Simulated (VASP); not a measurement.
Here is a VASP 6.6.1 calculation.

Contents of INCAR:

```
SYSTEM = Ag
PREC = Accurate ; ENCUT = 400
EDIFF = 1E-6 ; ISMEAR = 1
SIGMA = 0.1 ; LREAL = .False.
LASPH = .True. ; NELM = 120
ALGO = Normal ; ISIF = 2
LWAVE = .False. ; LCHARG = .False.
LDIPOL = .True. ; IDIPOL = 3
DIPOL = 0.5 0.5 0.500 ; GGA = PS
NBANDS = 48 ; GGA_COMPAT = .False.
NELMDL = -8
```

Contents of KPOINTS:

```
regular mesh
0
Gamma
  13 13 1
  0 0 0
```

The input POSCAR:

```
Ag
1.0
    2.8663098920      0.0000000000      0.0000000000
    1.4331549460      2.4822971810      0.0000000000
    0.0000000000      0.0000000000     26.0419933590
Ag
7
Direct
    0.0000000000      0.0000000000      0.2303971097
    0.3333333333      0.3333333333      0.3202647398
    0.6666666667      0.6666666667      0.4101323699
    0.0000000000      0.0000000000      0.5000000000
    0.3333333333      0.3333333333      0.5898676301
    0.6666666667      0.6666666667      0.6797352602
    0.0000000000      0.0000000000      0.7696028903
```

Potentials or basis: VASP PAW PBE potentials, release 64 (Ag).

Run with:

```sh
$ cat potpaw_PBE.64/Ag/POTCAR > POTCAR
$ mpirun -np 1 vasp_std > vasp.out
```

Problem. Predict the largest force.

Solution. 0.032 eV/Å.

Problem. Predict the band gap on the k mesh.

Solution. Zero (an odd number of electrons rules out a gap without spin polarisation).

Forces on the atoms (eV/Å):
```
Ag   0.000  0.000  0.016
Ag   0.000  0.000 -0.013
Ag   0.000  0.000 -0.032
Ag   0.000  0.000  0.000
Ag   0.000  0.000  0.032
Ag   0.000  0.000  0.013
Ag   0.000  0.000 -0.016
```

Caveat: the PAW data sets were made with another functional, which shifts forces and pressure a little.

The PBEsol single point behind this (7 atoms in its input) needed 3 min (wall time) on one MPI rank of Intel Xeon 8259CL. The host was shared with other jobs.
